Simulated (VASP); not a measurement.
# Ti2Co (Fd-3m) in VASP: notebook

Runs on Ti2Co. Level: PBEsol. Tasks: single point.

Everything below comes from runs of VASP 6.6.1. Logs are shortened: lines on timing, memory, paths and dates and some standing lists are left out, and cuts for length are marked.

### Step 1. The cell of the first run

Symmetry: Fd-3m, No. 227, cubic system. The conventional cell has a = 6.954 Å, b = 6.954 Å, c = 6.954 Å, α = 90.00°, β = 90.00°, γ = 90.00°. Ti (site symmetry -3m) has 6 Ti at 2.46 Å and 6 Co at 2.88 Å within 3.2 Å. Co (site symmetry -43m) has 12 Ti at 2.88 Å and 4 Co at 3.01 Å within 3.8 Å.

### Step 2. Single point, PBEsol

Input file INCAR:

```
SYSTEM = Ti2Co
PREC = Accurate ; ENCUT = 550
EDIFF = 1E-6 ; ISMEAR = 0
SIGMA = 0.1 ; LREAL = .False.
LASPH = .True. ; NELM = 300
ALGO = All ; ISIF = 2
LWAVE = .False. ; LCHARG = .False.
GGA = PS ; NBANDS = 42
GGA_COMPAT = .False. ; ISEARCH = 1
KPAR = 4
```

Input file KPOINTS:

```
Automatic mesh
0
Gamma
  10 10 10
  0 0 0
```

Input file POSCAR:

```
Ti2Co
1.0
    0.0000000000      3.4769866407      3.4769866407
    3.4769866407      0.0000000000      3.4769866407
    3.4769866407      3.4769866407      0.0000000000
Ti Co
4 2
Direct
    0.1250000000      0.1250000000      0.1250000000
    0.6250000000      0.1250000000      0.1250000000
    0.1250000000      0.1250000000      0.6250000000
    0.1250000000      0.6250000000      0.1250000000
    0.5000000000      0.5000000000      0.5000000000
    0.7500000000      0.7500000000      0.7500000000
```

Potentials or basis: VASP PAW PBE potentials, release 64 (Ti_sv, Co).

Run with:

```console
$ cat potpaw_PBE.64/Ti_sv/POTCAR potpaw_PBE.64/Co/POTCAR > POTCAR
$ mpirun -np 4 vasp_std > vasp.out
```

OUTCAR:

```text
SYSTEM = Ti2Co
   PREC = Accurate
   ENCUT = 550
   EDIFF = 1E-6
   ISMEAR = 0
   LREAL = .False.
   LASPH = .True.
   NELM = 300
   ISIF = 2
   GGA = PS

 ion  position               nearest neighbor table
   1  0.125  0.125  0.125-   2 2.46   3 2.46   4 2.46   3 2.46   4 2.46   2 2.46   6 2.88   5 2.88
                             6 2.88   5 2.88   6 2.88   5 2.88
   2  0.625  0.125  0.125-   1 2.46   3 2.46   4 2.46   1 2.46   3 2.46   4 2.46   5 2.88   6 2.88
                             5 2.88   5 2.88   6 2.88   6 2.88
   3  0.125  0.125  0.625-   1 2.46   1 2.46   2 2.46   4 2.46   4 2.46   2 2.46   6 2.88   5 2.88
                             6 2.88   5 2.88   6 2.88   5 2.88
   4  0.125  0.625  0.125-   1 2.46   3 2.46   1 2.46   2 2.46   3 2.46   2 2.46   5 2.88   6 2.88
                             5 2.88   6 2.88   6 2.88   5 2.88
   5  0.500  0.500  0.500-   1 2.88   3 2.88   4 2.88   1 2.88   2 2.88   3 2.88   1 2.88   2 2.88
                             4 2.88   2 2.88   3 2.88   4 2.88   6 3.01   6 3.01   6 3.01   6 3.01
   6  0.750  0.750  0.750-   2 2.88   3 2.88   4 2.88   1 2.88   2 2.88   4 2.88   1 2.88   2 2.88
                             3 2.88   1 2.88   3 2.88   4 2.88   5 3.01   5 3.01   5 3.01   5 3.01

  LATTYP: Found a face centered cubic cell.
 ALAT       =     6.9539732814

  Lattice vectors:

 A1 = (   0.0000000000,   3.4769866407,   3.4769866407)
 A2 = (   3.4769866407,   0.0000000000,   3.4769866407)
 A3 = (   3.4769866407,   3.4769866407,   0.0000000000)

Analysis of symmetry for initial positions (statically):
=====================================================================
 Subroutine PRICEL returns:
 Original cell was already a primitive cell.

 Routine SETGRP: Setting up the symmetry group for a
 face centered cubic supercell.

 Subroutine GETGRP returns: Found 48 space group operations
 (whereof 24 operations were pure point group operations)
 out of a pool of 48 trial point group operations.

The static configuration has the point symmetry T_d .
 The point group associated with its full space group is O_h .

Analysis of symmetry for dynamics (positions and initial velocities):
=====================================================================
 Subroutine PRICEL returns:
 Original cell was already a primitive cell.

 Routine SETGRP: Setting up the symmetry group for a
 face centered cubic supercell.

 Subroutine GETGRP returns: Found 48 space group operations
 (whereof 24 operations were pure point group operations)
 out of a pool of 48 trial point group operations.

The dynamic configuration has the point symmetry T_d .
 The point group associated with its full space group is O_h .

 Subroutine INISYM returns: Found 48 space group operations
 (whereof 24 operations are pure point group operations),
 and found     1 'primitive' translations

----------------------------------------------------------------------------------------

                                     Primitive cell

  volume of cell :      84.0696

  direct lattice vectors                    reciprocal lattice vectors
     0.000000000  3.476986641  3.476986641    -0.143802681  0.143802681  0.143802681
     3.476986641  0.000000000  3.476986641     0.143802681 -0.143802681  0.143802681
     3.476986641  3.476986641  0.000000000     0.143802681  0.143802681 -0.143802681

  length of vectors
     4.917201663  4.917201663  4.917201663     0.249073549  0.249073549  0.249073549

  position of ions in fractional coordinates (direct lattice)
     0.125000000  0.125000000  0.125000000
     0.625000000  0.125000000  0.125000000
     0.125000000  0.125000000  0.625000000
     0.125000000  0.625000000  0.125000000
     0.500000000  0.500000000  0.500000000
     0.750000000  0.750000000  0.750000000

  ion indices of the primitive-cell ions
   primitive index   ion index
                 1           1
                 2           2
                 3           3
                 4           4
                 5           5
                 6           6

----------------------------------------------------------------------------------------

 KPOINTS: Automatic mesh

Automatic generation of k-mesh.
 Grid dimensions read from file:
 generate k-points for:   10   10   10

 Generating k-lattice:

  Cartesian coordinates                     Fractional coordinates (reciprocal lattice)
    -0.014380268  0.014380268  0.014380268     0.100000000  0.000000000  0.000000000
     0.014380268 -0.014380268  0.014380268     0.000000000  0.100000000  0.000000000
     0.014380268  0.014380268 -0.014380268     0.000000000  0.000000000  0.100000000

  Length of vectors
     0.024907355  0.024907355  0.024907355

  Shift w.r.t. Gamma in fractional coordinates (k-lattice)
     0.000000000  0.000000000  0.000000000

 Subroutine IBZKPT returns following result:
 ===========================================

 Found     47 irreducible k-points:

 Following reciprocal coordinates:
            Coordinates               Weight
  0.000000  0.000000  0.000000      1.000000
  0.100000  0.000000  0.000000      8.000000
  0.200000  0.000000  0.000000      8.000000
  0.300000  0.000000  0.000000      8.000000
  0.400000  0.000000  0.000000      8.000000
  0.500000  0.000000  0.000000      4.000000
[... 16 lines left out ...]
  0.300000  0.300000  0.000000      6.000000
  0.400000  0.300000  0.000000     24.000000
 [... further k-points ...]
   k-points           NKPTS =     47   k-points in BZ     NKDIM =     47   number of bands    NBANDS=     42
   number of dos      NEDOS =    301   number of ions     NIONS =      6
   total plane-waves  NPLWV =  64000
   dimension x,y,z NGX =    40 NGY =   40 NGZ =   40
   dimension x,y,z NGXF=    80 NGYF=   80 NGZF=   80
   ions per type =               4   2
   NGX,Y,Z   is equivalent  to a cutoff of  13.52, 13.52, 13.52 a.u.
   NGXF,Y,Z  is equivalent  to a cutoff of  27.05, 27.05, 27.05 a.u.
 SYSTEM =  Ti2Co
   PREC   = accura    normal or accurate (medium, high low for compatibility)
   ISTART =      0    job   : 0-new  1-cont  2-samecut
   ICHARG =      2    charge: 1-file 2-atom 10-const
   ISPIN  =      1    spin polarized calculation?
   LNONCOLLINEAR =      F non collinear calculations
   LSORBIT =      F    spin-orbit coupling
   LASPH  =      T    aspherical Exc in radial PAW
   ENCUT  =  550.0 eV  40.42 Ry    6.36 a.u.   9.40  9.40  9.40*2*pi/ulx,y,z
   NELM   =    300;   NELMIN=  2; NELMDL= -5     # of ELM steps
   EDIFF  = 0.1E-05   stopping-criterion for ELM
   LREAL  =      F    real-space projection
   EDIFFG = 0.1E-04   stopping-criterion for IOM
   NSW    =      0    number of steps for IOM
   IBRION =     -1    ionic relax: 0-MD 1-quasi-New 2-CG
   NFREE  =      0    steps in history (QN), initial steepest desc. (CG)
   ISIF   =      2    stress and relaxation
   ISYM   =      2    0-nonsym 1-usesym 2-fastsym
   POTIM  = 0.5000    time-step for ionic-motion
   TEBEG  =    0.0;   TEEND  =   0.0 temperature during run
   PSTRESS=    0.0 pullay stress
   NELECT =      66.0000    total number of electrons
   NUPDOWN=      -1.0000    fix difference up-down
   EMIN   =  10.00;   EMAX   =-10.00  energy-range for DOS
   EFERMI =   0.00;   METHOD = LEGACY
   ISMEAR =     0;   SIGMA  =   0.10  broadening in eV -4-tet -1-fermi 0-gaus
   EFERMI_NEDOS =   21; number of points for ismear=-14 and -15
   IALGO  =     58    algorithm
   IMIX   =      4    mixing-type and parameters
     AMIX     =   0.40;   BMIX     =  1.00
     AMIX_MAG =   1.60;   BMIX_MAG =  1.00
  volume/ion in A,a.u.               =      14.01        94.55
  Fermi-wavevector in a.u.,A,eV,Ry     =   1.510230  2.853921 31.032099  2.280795
  Thomas-Fermi vector in A             =   2.620447
   LORBIT       =      0    0 simple, 1 ext, 2 COOP (PROOUT), +10 PAW based schemes
   GGA     = PS    functional components
   LHFCALC =     F    Hartree Fock is set to
   AEXX    =    0.0000 exact exchange contribution
   IVDW    =     0    specifies the selected vdW correction
   LEPSILON=     F    determine dielectric tensor
   LRPA    =     F    only Hartree local field effects (RPA)
 non-spin polarized calculation
 Gauss-broadening in eV      SIGMA  =   0.10
  energy-cutoff  :      550.00
  volume of cell :       84.07
 maximum number of plane-waves:      2488
 NGX is ok and might be reduce to    40
   NGX = 19   NGY = 19   NGZ = 19

 number of electron      65.9999979 magnetization

 Free energy of the ion-electron system (eV)
  ---------------------------------------------------
  ext. energy  EPLUGINS =         0.00000000
  ---------------------------------------------------
  free energy    TOTEN  =       -46.19847078 eV

  energy without entropy =      -46.13643445  energy(sigma->0) =      -46.16745261

 E-fermi :   8.8262     XC(G=0): -12.4825

 val. band max:        8.8224180210   @ k =  -0.3000   0.2000   0.0000
 cond. band min:       8.8395575250   @ k =   0.5000   0.2000   0.1000
 fundamental gap:      0.0171395040
 Fermi energy:         8.8261765053

 k-point     1 :       0.0000    0.0000    0.0000
  band No.  band energies     occupation
      1     -47.2853      2.00000
      2     -46.7674      2.00000
      3     -46.7674      2.00000
      4     -46.7674      2.00000
      5     -25.0504      2.00000
      6     -23.9412      2.00000
[... 34 lines left out ...]
     41      12.9867      0.00000
     42      13.0066      0.00000

 k-point     2 :       0.1000    0.0000    0.0000
  band No.  band energies     occupation
      1     -47.2763      2.00000
      2     -46.7774      2.00000
      3     -46.7674      2.00000
      4     -46.7674      2.00000
      5     -25.0147      2.00000
      6     -23.9328      2.00000
[... 34 lines left out ...]
     41      12.5518      0.00000
     42      12.5809      0.00000

 k-point     3 :       0.2000    0.0000    0.0000
  band No.  band energies     occupation
      1     -47.2508      2.00000
      2     -46.8054      2.00000
      3     -46.7676      2.00000
      4     -46.7676      2.00000
      5     -24.9167      2.00000
      6     -23.9028      2.00000
[... 897 lines left out ...]
      4     -46.7682      2.00000
      5     -24.6526      2.00000
      6     -23.9766      2.00000
[... 34 lines left out ...]
     41      11.7570      0.00000
     42      11.9301      0.00000

 k-point    24 :       0.4000    0.3000    0.0000
  band No.  band energies     occupation
      1     -47.1461      2.00000
      2     -46.9168      2.00000
      3     -46.7685      2.00000
      4     -46.7684      2.00000
      5     -24.5225      2.00000
      6     -23.9883      2.00000
[... 34 lines left out ...]
     41      11.5369      0.00000
     42      11.5580      0.00000

 [... further k-points ...]

------------------------ aborting loop because EDIFF is reached ----------------------------------------

  FORCE on cell =-STRESS in cart. coord.  units (eV):
  Direction    XX          YY          ZZ          XY          YZ          ZX
  --------------------------------------------------------------------------------------
  -------------------------------------------------------------------------------------
  Total        0.0333417      0.0333417      0.0333417     -0.0000000     -0.0000000     -0.0000000
  in kB        0.6354176      0.6354176      0.6354176     -0.0000000     -0.0000000     -0.0000000
  external PRESSURE =       0.6354176 kB  Pullay stress =       0.0000000 kB

 VOLUME and BASIS-vectors are now :
 -----------------------------------------------------------------------------
  energy-cutoff  :      550.00
  volume of cell :       84.07
      direct lattice vectors                 reciprocal lattice vectors
     0.000000000  3.476986641  3.476986641    -0.143802681  0.143802681  0.143802681
     3.476986641  0.000000000  3.476986641     0.143802681 -0.143802681  0.143802681
     3.476986641  3.476986641  0.000000000     0.143802681  0.143802681 -0.143802681

 POSITION                                       TOTAL-FORCE (eV/Angst)
 -----------------------------------------------------------------------------------
      0.86925      0.86925      0.86925        -0.000000     -0.000000     -0.000000
      0.86925      2.60774      2.60774        -0.000000     -0.000000     -0.000000
      2.60774      2.60774      0.86925        -0.000000     -0.000000     -0.000000
      2.60774      0.86925      2.60774        -0.000000     -0.000000     -0.000000
      3.47699      3.47699      3.47699         0.000000     -0.000000     -0.000000
      5.21548      5.21548      5.21548        -0.000000      0.000000      0.000000
 -----------------------------------------------------------------------------------
    total drift:                                0.000000     -0.000000      0.000000

  FREE ENERGIE OF THE ION-ELECTRON SYSTEM (eV)
  ---------------------------------------------------
  free  energy   TOTEN  =       -46.1984707753 eV

  energy  without entropy=      -46.1364379481  energy(sigma->0) =      -46.16745436
```

It took 2.2 min on 4 MPI ranks of Intel Xeon Platinum 8488C (Sapphire Rapids), shared host; peak memory 0.47 GiB.

Results:

```
Free energy            : -46.1985 eV
Pressure               : 0.1 GPa
Band gap on the k mesh : zero (bands 33 and 34 overlap by 0.47 eV)
```

Caveat: the PAW data sets were made with another functional, which shifts forces and pressure a little; the run has no spin polarisation.

### Step 3. Single point, PBEsol, collinear spin, ferromagnetic start

This run uses another cell than the first one, of 12.70 Å³/atom.

Input file INCAR:

```
PREC     = Accurate       # precision mode
ENCUT    = 520            # plane-wave cutoff, eV
EDIFF    = 1E-6           # SCF threshold, eV
ISMEAR   = 0              # smearing method
SIGMA    = 0.1            # smearing width, eV
LREAL    = F              # projectors in reciprocal space
LASPH    = T              # aspherical terms in the spheres
NELM     = 150            # most SCF steps
ALGO     = Fast           # electronic algorithm
ISIF     = 2              # what is computed and relaxed
LWAVE    = F              # write WAVECAR
LCHARG   = F              # write CHGCAR
ISPIN    = 2              # spin polarisation
MAGMOM   = 0 0 0 0 0.59 0.59 # initial moments
LORBIT   = 11             # projections on sites
LMAXMIX  = 4              # l up to which the mixer works
GGA      = PS             # functional
NBANDS   = 46             # bands
KPAR     = 4
```

Input file KPOINTS:

```
Automatic mesh
0
Gamma
  14 14 14
```

Edit POSCAR of step 2 so:

```diff
@@ -2,5 +2,5 @@
 1.0
-    0.0000000000      3.4769866407      3.4769866407
-    3.4769866407      0.0000000000      3.4769866407
-    3.4769866407      3.4769866407      0.0000000000
+    0.0000000000      3.3650000000      3.3650000000
+    3.3650000000      0.0000000000      3.3650000000
+    3.3650000000      3.3650000000      0.0000000000
 Ti Co
```

Potentials or basis: VASP PAW PBE potentials, release 64 (Ti_sv, Co).

Run with:

```console
$ cat potpaw_PBE.64/Ti_sv/POTCAR potpaw_PBE.64/Co/POTCAR > POTCAR
$ mpirun -np 4 vasp_std > vasp.out
```

It took 24 min on 4 MPI ranks of Oxide Virtual Turin-like, shared host; peak memory 0.61 GiB.

Results (log left out):

- Free energy: -45.8533 eV
- Pressure: 16.0 GPa
- Net moment: 1.12 μB per cell
- Site moments: Ti +0.04; Co +0.51 μB
- Valence electrons inside the program's atomic spheres: Ti 10.79; Co 8.12

Levels at points of the mesh, in eV from the Fermi level:
Spin up:
```tsv
k point	band 32	band 33	band 34	band 35	band 36	band 37
(0.00, 0.00, 0.00)	-0.10	-0.10	-0.10	-0.07	-0.07	4.01
(0.50, 0.00, 0.00)	-0.57	-0.12	-0.12	0.97	0.97	1.14
(0.50, 0.50, 0.00)	-0.56	0.33	0.33	0.56	0.56	1.57
```
Spin down:
| k point | band 28 | band 29 | band 30 | band 31 | band 32 | band 33 | band 34 | band 35 | band 36 | band 37 |
| --- | --- | --- | --- | --- | --- | --- | --- | --- | --- | --- |
| (0.00, 0.00, 0.00) | -0.93 | -0.82 | -0.82 | -0.82 | 0.19 | 0.19 | 0.23 | 0.23 | 0.23 | 4.00 |
| (0.50, 0.00, 0.00) | -0.55 | -0.43 | -0.41 | -0.41 | -0.14 | -0.10 | -0.10 | 1.19 | 1.25 | 1.25 |
| (0.50, 0.50, 0.00) | -1.13 | -0.57 | -0.57 | -0.13 | -0.13 | 0.45 | 0.45 | 0.89 | 0.89 | 1.65 |

Caveat: the cell stands under pressure; the PAW data sets were made with another functional, which shifts forces and pressure a little.
